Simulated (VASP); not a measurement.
# Ta (Im-3m) in VASP: notebook

The runs below take Ta through single point, relaxation of cell and atoms, with PBEsol+D3(BJ).

Everything below comes from runs of VASP 6.6.1. Logs are shortened: lines on timing, memory, paths and dates and some standing lists are left out, and cuts for length are marked.

**1. The cell of the first run**

It takes space group Im-3m (No. 229, cubic). Conventional cell: a = 3.280 Å, b = 3.280 Å, c = 3.280 Å, α = 90.00°, β = 90.00°, γ = 90.00°. Ta (site symmetry m-3m) has 14 Ta at 2.84 to 3.28 Å within 3.7 Å.

**2. Single point, PBEsol+D3(BJ)**

File INCAR:

```
PREC = Accurate
ENCUT = 500
EDIFF = 1E-6
ISMEAR = 0
SIGMA = 0.1
LREAL = F
LASPH = T
NELM = 120
ALGO = Normal
ISIF = 2
LWAVE = F
LCHARG = F
GGA = PS
IVDW = 12
NBANDS = 12
GGA_COMPAT = F
```

File KPOINTS:

```
Automatic mesh
0
Gamma
  8 8 8
```

File POSCAR:

```
Ta
1.0
   -1.6400000000      1.6400000000      1.6400000000
    1.6400000000     -1.6400000000      1.6400000000
    1.6400000000      1.6400000000     -1.6400000000
Ta
1
Direct
    0.0000000000      0.0000000000      0.0000000000
```

Potentials or basis: VASP PAW PBE potentials, release 64 (Ta_pv).

On the command line:

```
> cat potpaw_PBE.64/Ta_pv/POTCAR > POTCAR
> mpirun -np 1 vasp_std > vasp.out
```

OUTCAR:

```text
PREC = Accurate
   ENCUT = 500
   EDIFF = 1E-6
   ISMEAR = 0
   LREAL = F
   LASPH = T
   NELM = 120
   ISIF = 2
   GGA = PS
   IVDW = 12
 IVDW          = 12

 ion  position               nearest neighbor table
   1  0.000  0.000  0.000-

  LATTYP: Found a body centered cubic cell.
 ALAT       =     3.2800000000

  Lattice vectors:

 A1 = (  -1.6400000000,   1.6400000000,   1.6400000000)
 A2 = (   1.6400000000,  -1.6400000000,   1.6400000000)
 A3 = (   1.6400000000,   1.6400000000,  -1.6400000000)

Analysis of symmetry for initial positions (statically):
=====================================================================
 Subroutine PRICEL returns:
 Original cell was already a primitive cell.

 Routine SETGRP: Setting up the symmetry group for a
 body centered cubic supercell.

 Subroutine GETGRP returns: Found 48 space group operations
 (whereof 48 operations were pure point group operations)
 out of a pool of 48 trial point group operations.

The static configuration has the point symmetry O_h .

Analysis of symmetry for dynamics (positions and initial velocities):
=====================================================================
 Subroutine PRICEL returns:
 Original cell was already a primitive cell.

 Routine SETGRP: Setting up the symmetry group for a
 body centered cubic supercell.

 Subroutine GETGRP returns: Found 48 space group operations
 (whereof 48 operations were pure point group operations)
 out of a pool of 48 trial point group operations.

The dynamic configuration has the point symmetry O_h .

 Subroutine INISYM returns: Found 48 space group operations
 (whereof 48 operations are pure point group operations),
 and found     1 'primitive' translations

----------------------------------------------------------------------------------------

                                     Primitive cell

  volume of cell :      17.6438

  direct lattice vectors                    reciprocal lattice vectors
    -1.640000000  1.640000000  1.640000000     0.000000000  0.304878049  0.304878049
     1.640000000 -1.640000000  1.640000000     0.304878049  0.000000000  0.304878049
     1.640000000  1.640000000 -1.640000000     0.304878049  0.304878049  0.000000000

  length of vectors
     2.840563324  2.840563324  2.840563324     0.431162671  0.431162671  0.431162671

  position of ions in fractional coordinates (direct lattice)
     0.000000000  0.000000000  0.000000000

  ion indices of the primitive-cell ions
   primitive index   ion index
                 1           1

----------------------------------------------------------------------------------------

[... 82 lines left out ...]
   EMIN   =  10.00;   EMAX   =-10.00  energy-range for DOS
   EFERMI =   0.00;   METHOD = LEGACY
   ISMEAR =     0;   SIGMA  =   0.10  broadening in eV -4-tet -1-fermi 0-gaus
   EFERMI_NEDOS =   21; number of points for ismear=-14 and -15
   IALGO  =     38    algorithm
   IMIX   =      4    mixing-type and parameters
     AMIX     =   0.40;   BMIX     =  1.00
     AMIX_MAG =   1.60;   BMIX_MAG =  1.00
  volume/ion in A,a.u.               =      17.64       119.07
  Fermi-wavevector in a.u.,A,eV,Ry     =   1.398541  2.642859 26.611867  1.955917
  Thomas-Fermi vector in A             =   2.521689
   LORBIT       =      0    0 simple, 1 ext, 2 COOP (PROOUT), +10 PAW based schemes
   GGA     = PS    functional components
   LHFCALC =     F    Hartree Fock is set to
   AEXX    =    0.0000 exact exchange contribution
   IVDW    =    12    specifies the selected vdW correction
   LEPSILON=     F    determine dielectric tensor
   LRPA    =     F    only Hartree local field effects (RPA)
 non-spin polarized calculation
 Gauss-broadening in eV      SIGMA  =   0.10
  energy-cutoff  :      500.00
  volume of cell :       17.64
 maximum number of plane-waves:       466
 NGX is ok and might be reduce to    24

 number of electron      11.0000002 magnetization

 Free energy of the ion-electron system (eV)
  ---------------------------------------------------
  ext. energy  EPLUGINS =         0.00000000
  ---------------------------------------------------
  free energy    TOTEN  =       -12.58304960 eV

  energy without entropy =      -12.57970687  energy(sigma->0) =      -12.58137823

 E-fermi :   5.4791     XC(G=0): -12.8307

 val. band max:        5.3882225895   @ k =   0.2500   0.0000   0.0000
 cond. band min:       5.5214141726   @ k =  -0.2500   0.2500   0.1250
 fundamental gap:      0.1331915831
 Fermi energy:         5.4791123577

 k-point     1 :       0.0000    0.0000    0.0000
  band No.  band energies     occupation
      1     -27.4332      2.00000
      2     -27.4332      2.00000
      3     -27.4332      2.00000
      4      -2.5219      2.00000
      5       6.2192      0.00000
      6       6.2192      0.00000
      7       6.2192      0.00000
      8       9.5611      0.00000
      9       9.5611      0.00000
     10      20.6232      0.00000
     11      20.6232      0.00000
     12      20.6232      0.00000
[... 331 lines left out ...]
 k-point    24 :      -0.3750    0.3750    0.2500
  band No.  band energies     occupation
      1     -28.3779      2.00000
      2     -28.0191      2.00000
      3     -27.9045      2.00000
      4       2.6176      2.00000
      5       3.4354      2.00000
      6       6.7780      0.00000
      7       7.4812      0.00000
      8      11.0552      0.00000
      9      11.1620      0.00000
     10      19.7723      0.00000
     11      20.2957      0.00000
     12      22.1580      0.00000

 [... further k-points ...]

------------------------ aborting loop because EDIFF is reached ----------------------------------------

 Edisp (eV)   -0.74333

 E8    (eV) :    -0.5525

  FORCE on cell =-STRESS in cart. coord.  units (eV):
  Direction    XX          YY          ZZ          XY          YZ          ZX
  --------------------------------------------------------------------------------------
  -------------------------------------------------------------------------------------
  Total      -0.90687    -0.90687    -0.90687    -0.00000    -0.00000     0.00000
  in kB     -82.35033   -82.35033   -82.35033    -0.00000    -0.00000     0.00000
  external pressure =      -82.35 kB  Pullay stress =        0.00 kB

 VOLUME and BASIS-vectors are now :
 -----------------------------------------------------------------------------
  energy-cutoff  :      500.00
  volume of cell :       17.64
      direct lattice vectors                 reciprocal lattice vectors
    -1.640000000  1.640000000  1.640000000     0.000000000  0.304878049  0.304878049
     1.640000000 -1.640000000  1.640000000     0.304878049  0.000000000  0.304878049
     1.640000000  1.640000000 -1.640000000     0.304878049  0.304878049  0.000000000

 POSITION                                       TOTAL-FORCE (eV/Angst)
 -----------------------------------------------------------------------------------
      0.00000      0.00000      0.00000        -0.000000     -0.000000     -0.000000
 -----------------------------------------------------------------------------------
    total drift:                                0.000000      0.000000     -0.000000

  FREE ENERGIE OF THE ION-ELECTRON SYSTEM (eV)
  ---------------------------------------------------
  free  energy   TOTEN  =       -13.3263753209 eV

  energy  without entropy=      -13.3230325879  energy(sigma->0) =      -13.32470395
```

stdout:

```text
POSCAR found type information on POSCAR Ta
 POSCAR found :  1 types and       1 ions
 scaLAPACK will be used
 -----------------------------------------------------------------------------
|                                                                             |
|                                                                             |
|     You enforced a specific xc type in the INCAR file but a different       |
|     I HOPE YOU KNOW WHAT YOU ARE DOING!                                     |
|                                                                             |
 -----------------------------------------------------------------------------

 LDA part: xc-table for (Slater+PW92), standard interpolation
 POSCAR, INCAR and KPOINTS ok, starting setup
 FFT: planning ... GRIDC
 FFT: planning ... GRID_SOFT
 FFT: planning ... GRID
 WAVECAR not read
 entering main loop
```

It took 3.7 s on 1 thread of Intel Xeon 8481C, shared host; peak memory 0.15 GiB.

Results:

```
Free energy                : -13.3264 eV
Pressure                   : -8.2 GPa
Band gap on the k mesh     : zero (an odd number of electrons rules out a gap without spin polarisation)
Dispersion energy per atom : -0.743 eV
```

Caveat: the cell stands under tension; the PAW data sets were made with another functional, which shifts forces and pressure a little; spin-orbit coupling is left out, which moves the levels of the heavy elements.

**3. Relaxation of cell and atoms, PBEsol+D3(BJ)**

File INCAR:

```
SYSTEM = Ta
  PREC = Accurate
  ENCUT = 500
  EDIFF = 1E-7
  ISMEAR = 0
  SIGMA = 0.1
  LREAL = .FALSE.
  LASPH = .TRUE.
  NELM = 120
  ALGO = Normal
  ISIF = 3
  LWAVE = .FALSE.
  LCHARG = .FALSE.
  GGA = PS
  IVDW = 12
  IBRION = 2
  NSW = 100
  EDIFFG = -0.05
  GGA_COMPAT = .FALSE.
  NELMIN = 4
```

File KPOINTS:

```
regular mesh
0
G
  8 8 8
  0 0 0
```

POSCAR is that of step 2.

Potentials or basis: VASP PAW PBE potentials, release 64 (Ta_pv).

On the command line:

```
> cat potpaw_PBE.64/Ta_pv/POTCAR > POTCAR
> mpirun -np 1 vasp_std > vasp.out
```

OUTCAR:

```text
SYSTEM = Ta
   PREC = Accurate
   ENCUT = 500
   EDIFF = 1E-7
   ISMEAR = 0
   LREAL = .FALSE.
   LASPH = .TRUE.
   NELM = 120
   ISIF = 3
   GGA = PS
   IVDW = 12
   IBRION = 2
   NSW = 100
   EDIFFG = -0.05
   NELMIN = 4
 IVDW          = 12

 ion  position               nearest neighbor table
   1  0.000  0.000  0.000-

  LATTYP: Found a body centered cubic cell.
 ALAT       =     3.2800000000

  Lattice vectors:

 A1 = (  -1.6400000000,   1.6400000000,   1.6400000000)
 A2 = (   1.6400000000,  -1.6400000000,   1.6400000000)
 A3 = (   1.6400000000,   1.6400000000,  -1.6400000000)

Analysis of symmetry for initial positions (statically):
=====================================================================
 Subroutine PRICEL returns:
 Original cell was already a primitive cell.

[... 248 lines left out ...]

 Free energy of the ion-electron system (eV)
  ---------------------------------------------------
  ext. energy  EPLUGINS =         0.00000000
  ---------------------------------------------------
  free energy    TOTEN  =       -12.57302373 eV

  energy without entropy =      -12.56976804  energy(sigma->0) =      -12.57139589

 E-fermi :   5.7364     XC(G=0): -13.0178

 val. band max:        5.6584932660   @ k =   0.2500   0.0000   0.0000
 cond. band min:       5.7758691787   @ k =  -0.2500   0.2500   0.1250
 fundamental gap:      0.1173759127
 Fermi energy:         5.7364381251

 k-point     1 :       0.0000    0.0000    0.0000
  band No.  band energies     occupation
      1     -27.0033      2.00000
      2     -27.0033      2.00000
      3     -27.0033      2.00000
      4      -2.3598      2.00000
      5       6.5055      0.00000
      6       6.5055      0.00000
      7       6.5055      0.00000
      8       9.9800      0.00000
      9       9.9800      0.00000
[... 265 lines left out ...]
 k-point    24 :      -0.3750    0.3750    0.2500
  band No.  band energies     occupation
      1     -28.0629      2.00000
      2     -27.6576      2.00000
      3     -27.5312      2.00000
      4       2.8331      2.00000
      5       3.6054      2.00000
      6       7.0991      0.00000
      7       7.8369      0.00000
      8      11.5661      0.00000
      9      11.7300      0.00000

 [... further k-points ...]

------------------------ aborting loop because EDIFF is reached ----------------------------------------

 Edisp (eV)   -0.77051

 E8    (eV) :    -0.5726
[... 24 lines left out ...]
  FREE ENERGIE OF THE ION-ELECTRON SYSTEM (eV)
  ---------------------------------------------------
  free  energy   TOTEN  =       -13.3435307124 eV

  energy  without entropy=      -13.3402750266  energy(sigma->0) =      -13.34190287

 reached required accuracy - stopping structural energy minimisation
```

Wall time 9.7 s (1 thread of Intel Xeon (Emerald Rapids), shared host); peak memory 0.15 GiB.

What came out:

| Property | Result |
| --- | --- |
| Free energy | -13.3435 eV |
| Relaxed volume | 17.02 Å³/atom |
| Relaxed cell | a = 2.807 Å, b = 2.807 Å, c = 2.807 Å, α = 109.47°, β = 109.47°, γ = 109.47° |
| Space group after relaxing (to 0.1 Å) | Im-3m (No. 229) |
| Energy gained by relaxing | 17.2 meV/atom |
| Ionic steps | 3 |
| Pressure after relaxing | -0.4 GPa |
| Band gap on the k mesh | zero (an odd number of electrons rules out a gap without spin polarisation) |
| Dispersion energy per atom | -0.771 eV |

Step by step:
| step | energy change (eV) | largest force (eV/Å) | pressure (GPa) | volume (Å³) |
| --- | --- | --- | --- | --- |
| 1 | 0.0000 | 0.0000 | -8.23 | 17.64 |
| 2 | 0.1090 | 0.0000 | 27.81 | 15.43 |
| 3 | -0.0172 | 0.0000 | -0.38 | 17.02 |

Final structure:
```
Ta
1.0
    -1.62056    1.62056    1.62056
     1.62056   -1.62056    1.62056
     1.62056    1.62056   -1.62056
Ta
1
Direct
  0.00000 0.00000 0.00000
```

Caveat: the PAW data sets were made with another functional, which shifts forces and pressure a little; spin-orbit coupling is left out, which moves the levels of the heavy elements.

The gap in the log of VASP goes by the Fermi energy; the results here count the filled bands.